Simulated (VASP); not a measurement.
# Rh (Fm-3m) in VASP: elastic constants with LDA

Aim: the elastic constants of Rh with LDA.

Everything below comes from runs of VASP 6.6.1. Logs are shortened: lines on timing, memory, paths and dates and some standing lists are left out, and cuts for length are marked.

## 1. The cell of the first run

It takes space group Fm-3m (No. 225, cubic). Conventional cell: a = 3.728 Å, b = 3.728 Å, c = 3.728 Å, α = 90.00°, β = 90.00°, γ = 90.00°. Rh (site symmetry m-3m) has 12 Rh at 2.64 Å within 3.5 Å.

## 2. Elastic constants, LDA

INCAR

```
SYSTEM = Rh
PREC = Accurate ; ENCUT = 600
EDIFF = 1E-8 ; ISMEAR = -1
SIGMA = 0.05 ; LREAL = .FALSE.
LASPH = .TRUE. ; NELM = 100
ALGO = Normal ; ISIF = 3
LWAVE = .FALSE. ; LCHARG = .TRUE.
GGA = CA ; IBRION = 6
NFREE = 2 ; POTIM = 0.015
NSW = 1
```

KPOINTS

```
Automatic mesh
0
G
  24 24 24
  0 0 0
```

POSCAR

```
Rh
1.0
    0.0000000000      1.8638537901      1.8638537901
    1.8638537901      0.0000000000      1.8638537901
    1.8638537901      1.8638537901      0.0000000000
Rh
1
Direct
    0.0000000000      0.0000000000      0.0000000000
```

Potentials or basis: VASP PAW LDA potentials, release 64 (Rh_pv).

Launch:

```bash
$ cat potpaw_LDA.64/Rh_pv/POTCAR > POTCAR
$ mpirun -np 1 vasp_std > vasp.out
```

OUTCAR:

```text
SYSTEM = Rh
   PREC = Accurate
   ENCUT = 600
   EDIFF = 1E-8
   ISMEAR = -1
   LREAL = .FALSE.
   LASPH = .TRUE.
   NELM = 100
   ISIF = 3
   GGA = CA
   IBRION = 6
   NFREE = 2
   POTIM = 0.015
   NSW = 1

 ion  position               nearest neighbor table
   1  0.000  0.000  0.000-

  LATTYP: Found a face centered cubic cell.
 ALAT       =     3.7277075802

  Lattice vectors:

 A1 = (   0.0000000000,   1.8638537901,   1.8638537901)
 A2 = (   1.8638537901,   0.0000000000,   1.8638537901)
 A3 = (   1.8638537901,   1.8638537901,   0.0000000000)

Analysis of symmetry for initial positions (statically):
=====================================================================
 Subroutine PRICEL returns:
 Original cell was already a primitive cell.

 Routine SETGRP: Setting up the symmetry group for a
 face centered cubic supercell.

 Subroutine GETGRP returns: Found 48 space group operations
 (whereof 48 operations were pure point group operations)
 out of a pool of 48 trial point group operations.

The static configuration has the point symmetry O_h .

Analysis of symmetry for dynamics (positions and initial velocities):
=====================================================================
 Subroutine PRICEL returns:
 Original cell was already a primitive cell.

 Routine SETGRP: Setting up the symmetry group for a
 face centered cubic supercell.

 Subroutine GETGRP returns: Found 48 space group operations
 (whereof 48 operations were pure point group operations)
 out of a pool of 48 trial point group operations.

The dynamic configuration has the point symmetry O_h .

 Subroutine INISYM returns: Found 48 space group operations
 (whereof 48 operations are pure point group operations),
 and found     1 'primitive' translations

----------------------------------------------------------------------------------------

                                     Primitive cell

  volume of cell :      12.9499

  direct lattice vectors                    reciprocal lattice vectors
     0.000000000  1.863853790  1.863853790    -0.268261385  0.268261385  0.268261385
     1.863853790  0.000000000  1.863853790     0.268261385 -0.268261385  0.268261385
     1.863853790  1.863853790  0.000000000     0.268261385  0.268261385 -0.268261385

  length of vectors
     2.635887308  2.635887308  2.635887308     0.464642349  0.464642349  0.464642349

  position of ions in fractional coordinates (direct lattice)
     0.000000000  0.000000000  0.000000000

  ion indices of the primitive-cell ions
   primitive index   ion index
                 1           1

----------------------------------------------------------------------------------------

 KPOINTS: Automatic mesh

Automatic generation of k-mesh.
 Grid dimensions read from file:
 generate k-points for:   24   24   24

 Generating k-lattice:

  Cartesian coordinates                     Fractional coordinates (reciprocal lattice)
    -0.011177558  0.011177558  0.011177558     0.041666667  0.000000000  0.000000000
     0.011177558 -0.011177558  0.011177558     0.000000000  0.041666667  0.000000000
     0.011177558  0.011177558 -0.011177558     0.000000000  0.000000000  0.041666667

  Length of vectors
     0.019360098  0.019360098  0.019360098

  Shift w.r.t. Gamma in fractional coordinates (k-lattice)
     0.000000000  0.000000000  0.000000000

 Subroutine IBZKPT returns following result:
[... 90 lines left out ...]
 number of electron      14.9999999 magnetization

 Free energy of the ion-electron system (eV)
  ---------------------------------------------------
  ext. energy  EPLUGINS =         0.00000000
  ---------------------------------------------------
  free energy    TOTEN  =        -8.68133472 eV

  energy without entropy =       -8.67253157  energy(sigma->0) =       -8.67693315

------------------------ aborting loop because EDIFF is reached ----------------------------------------

  FORCE on cell =-STRESS in cart. coord.  units (eV):
  Direction    XX          YY          ZZ          XY          YZ          ZX
  --------------------------------------------------------------------------------------
  -------------------------------------------------------------------------------------
  Total        0.6355795      0.6355795      0.6355795      0.0000000      0.0000000      0.0000000
  in kB       78.6348271     78.6348271     78.6348271      0.0000000      0.0000000      0.0000000
  external PRESSURE =      78.6348271 kB  Pullay stress =       0.0000000 kB
[... 86 lines left out ...]
  FREE ENERGIE OF THE ION-ELECTRON SYSTEM (eV)
  ---------------------------------------------------
  free  energy   TOTEN  =        -8.6665911941 eV

  energy  without entropy=       -8.6580224386  energy(sigma->0) =       -8.66230682

[... ionic steps 4 to 12 ...]

--------------------------------------- Ionic step       13  -------------------------------------------

 number of electron      14.9999999 magnetization

------------------------ aborting loop because EDIFF is reached ----------------------------------------
[... 65 lines left out ...]
--------------------------------------- Ionic step       15  -------------------------------------------

 number of electron      15.0000000 magnetization

 Free energy of the ion-electron system (eV)
  ---------------------------------------------------
  ext. energy  EPLUGINS =         0.00000000
  ---------------------------------------------------
  free energy    TOTEN  =        -8.68133498 eV

  energy without entropy =       -8.67253183  energy(sigma->0) =       -8.67693340

 E-fermi :  12.8511     XC(G=0): -14.7367

 val. band max:       12.8502810375   @ k =   0.4167   0.0833   0.0417
 cond. band min:      12.8617786336   @ k =   0.4583   0.2083   0.0833
 fundamental gap:      0.0114975961
 Fermi energy:        12.8510928692

 k-point     1 :       0.0000    0.0000    0.0000
  band No.  band energies     occupation
      1     -33.4191      2.00000
      2     -33.4191      2.00000
      3     -33.4191      2.00000
      4       4.3780      2.00000
      5       9.4406      2.00000
      6       9.4406      2.00000
      7       9.4406      2.00000
      8      11.7747      2.00000
      9      11.7747      2.00000
     10      28.7342      0.00000
     11      33.0304      0.00000
[... 309 lines left out ...]
 k-point    24 :       0.4583    0.0417    0.0000
  band No.  band energies     occupation
      1     -34.3036      2.00000
      2     -33.5477      2.00000
      3     -33.5471      2.00000
      4       6.2521      2.00000
      5       9.3363      2.00000
      6       9.4565      2.00000
      7      12.3364      1.99993
      8      13.4576      0.00001
      9      14.0114      0.00000
     10      22.6544      0.00000
     11      28.5418      0.00000

 [... further k-points ...]
[... 5 lines left out ...]
  --------------------------------------------------------------------------------------
  -------------------------------------------------------------------------------------
  Total        0.6354088      0.6354088      0.6354088     -0.0000000      0.0000000      0.0000000
  in kB       78.6137071     78.6137071     78.6137071     -0.0000000      0.0000000      0.0000000
  external PRESSURE =      78.6137071 kB  Pullay stress =       0.0000000 kB
[... 16 lines left out ...]
  FREE ENERGIE OF THE ION-ELECTRON SYSTEM (eV)
  ---------------------------------------------------
  free  energy   TOTEN  =        -8.6813349773 eV

  energy  without entropy=       -8.6725318309  energy(sigma->0) =       -8.67693340

 INTERNAL STRAIN TENSORS FROM STRAINED CELLS
 ============================================

 INTERNAL STRAIN TENSOR FOR ION    1 for displacements in x,y,z  (eV/Angst):
          X           Y           Z          XY          YZ          ZX
  --------------------------------------------------------------------------------
  x    -0.00000     0.00000    -0.00000     0.00000     0.00000     0.00000
  y     0.00000     0.00000    -0.00000     0.00000     0.00000    -0.00000
  z     0.00000     0.00000     0.00000     0.00000     0.00000     0.00000

 INTERNAL STRAIN TENSORS FROM DISPLACED ATOMS
 ============================================

 INTERNAL STRAIN TENSOR FOR ION    1 for displacements in x,y,z  (eV/Angst):
          X           Y           Z          XY          YZ          ZX
  --------------------------------------------------------------------------------
  x     0.00000     0.00000     0.00000     0.00000     0.00000     0.00000
  y     0.00000     0.00000     0.00000     0.00000     0.00000     0.00000
  z     0.00000     0.00000     0.00000     0.00000     0.00000     0.00000

 Eigenvectors and eigenvalues of the dynamical matrix
 ----------------------------------------------------

   1 f  =    0.000000 THz     0.000000 2PiTHz    0.000000 cm-1     0.000000 meV
             X         Y         Z           dx          dy          dz
      0.000000  0.000000  0.000000     0.707107   -0.707107    0.000000

   2 f  =    0.000000 THz     0.000000 2PiTHz    0.000000 cm-1     0.000000 meV
             X         Y         Z           dx          dy          dz
      0.000000  0.000000  0.000000    -0.707107   -0.707107    0.000000

   3 f  =    0.000000 THz     0.000000 2PiTHz    0.000000 cm-1     0.000000 meV
             X         Y         Z           dx          dy          dz
      0.000000  0.000000  0.000000     0.000000    0.000000    1.000000

--------------------------------------------------------------------------------------------------------

 ELASTIC MODULI CONTR FROM IONIC RELAXATION (kBar)
 Direction    XX          YY          ZZ          XY          YZ          ZX
 --------------------------------------------------------------------------------
 XX           0.0000      0.0000      0.0000      0.0000      0.0000      0.0000
 YY           0.0000      0.0000      0.0000      0.0000      0.0000      0.0000
 ZZ           0.0000      0.0000      0.0000      0.0000      0.0000      0.0000
 XY           0.0000      0.0000      0.0000      0.0000      0.0000      0.0000
 YZ           0.0000      0.0000      0.0000      0.0000      0.0000      0.0000
 ZX           0.0000      0.0000      0.0000      0.0000      0.0000      0.0000
 --------------------------------------------------------------------------------

 TOTAL ELASTIC MODULI (kBar)
 Direction    XX          YY          ZZ          XY          YZ          ZX
 --------------------------------------------------------------------------------
 XX        5470.1831   2499.2911   2499.2911     -0.0000     -0.0000      0.0000
 YY        2499.2911   5470.1831   2499.2911      0.0000     -0.0000      0.0000
 ZZ        2499.2911   2499.2911   5470.1831     -0.0000     -0.0000     -0.0000
 XY          -0.0000      0.0000     -0.0000   2467.1788      0.0000     -0.0000
 YZ          -0.0000     -0.0000     -0.0000      0.0000   2467.1788      0.0000
 ZX           0.0000      0.0000     -0.0000     -0.0000      0.0000   2467.1788
 --------------------------------------------------------------------------------
```

It took 64 min on 1 thread of Intel Xeon 8259CL, shared host; peak memory 1.1 GiB.

What came out:

```
Elastic constants C11, C12, C44 : 555, 258, 247 GPa
Voigt bulk modulus              : 357 GPa
```

Elastic tensor in Voigt notation (GPa, in the Cartesian axes of the cell as first typed):
```
555 258 258   0   0   0
258 555 258   0   0   0
258 258 555   0   0   0
  0   0   0 247   0   0
  0   0   0   0 247   0
  0   0   0   0   0 247
```

Clamped-ion elastic tensor (GPa):
```
555 258 258   0   0   0
258 555 258   0   0   0
258 258 555   0   0   0
  0   0   0 247   0   0
  0   0   0   0 247   0
  0   0   0   0   0 247
```

On the elastic constants: the cell is under a pressure of 7.9 GPa, the mean of the first three numbers on OUTCAR's first "in kB" line. By the convention of its IBRION = 6 tables, VASP leaves the pressure out of the nine constants of the upper-left block (C11, C12, …, C33). The slopes of stress against strain, which give the moduli and decide stability, include it. So 7.9 GPa was added to those nine, and the others, such as C44, are unchanged. That makes C11 555 GPa in place of 547, and the Voigt bulk modulus 357 GPa in place of 349. The table in the OUTCAR excerpt is as VASP printed it.

Caveat: the cell is under stress, which shifts elastic constants.
